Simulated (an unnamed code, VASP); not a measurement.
One calculation of B, two programs

```
B
1.0
     2.56653    0.00000    0.00000
    -1.28326    2.22268    0.00000
     0.00000    0.00000    4.23908
B
2
Direct
  0.33333 0.66667 0.25000
  0.66667 0.33333 0.75000
```

Alike in both runs: task single point; functional PBE; k mesh 18 × 18 × 10; occupations gaussian, width 0.1 eV; no spin polarisation.

|  | VASP | unnamed code |
| --- | --- | --- |
| version | VASP 6.6.1 | unnamed code |
| potentials or method | VASP PAW PBE potentials, release 64 (B) | scalar-relativistic, plane waves, PAW |
| plane-wave cutoff (eV) | 520 | 420 |
| valence electrons in the cell | 6 | 6 |

```tsv
	VASP	unnamed code	unnamed code less VASP
gap on the k mesh at the Fermi level (eV)	none	none	-
pressure (GPa)	-35.4	-35.3	+0.02
traceless stress, the component that is largest in VASP (GPa)	1.22	1.22	+0.002
```

A gap of «none» marks a metal or a gap that the smearing closes. Both programs put the cell under strong tension, so it lies far from rest at this level. The functional is the same, so the differences come from potentials, cutoffs and numerics.

Noted on VASP's run: the cell as given lies far from equilibrium.
